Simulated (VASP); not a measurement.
PtSO, 3 atoms in the cell. The cell holds a slab with vacuum, 3 atoms: a = 3.342 Å, b = 3.342 Å, c = 29.503 Å, α = 90.00°, β = 90.00°, γ = 120.00°. 

| Quantity | Value |
| --- | --- |
| Program | VASP 6.6.1 |
| Task | single point |
| Functional | PBE |
| Potentials or basis | VASP PAW PBE potentials, release 64 (Pt, O, S) |
| Cutoff | 520 eV |
| k mesh | 9 × 9 × 1 |
| Occupations | gaussian, width 0.01 eV |
| Spin | non-collinear spin, zero start, spin-orbit coupling |
| Starting moments | [[0.0, 0.0, 0.0], [0.0, 0.0, 0.0], [0.0, 0.0, 0.0]] μB |
| Dipole correction | yes |
| Further INCAR settings | ALGO = Normal; EDIFF = 1e-06; NBANDS = 35 |

Potentials or basis: VASP PAW PBE potentials, release 64 (Pt, O, S).

The run is started by

```bash
$ cat potpaw_PBE.64/Pt/POTCAR potpaw_PBE.64/O/POTCAR potpaw_PBE.64/S/POTCAR > POTCAR
$ mpirun -np 1 vasp_ncl > vasp.out
```

Hardware: 1 thread of Intel(R) Xeon(R) 6975P-C (Granite Rapids), on a shared host.

Question: Estimate the wall time of this run.

Answer: Wall time 12 min on 1 thread of Intel(R) Xeon(R) 6975P-C (Granite Rapids) (shared host), peak memory 1.2 GiB. Counts: scf iterations 29, k points 19.
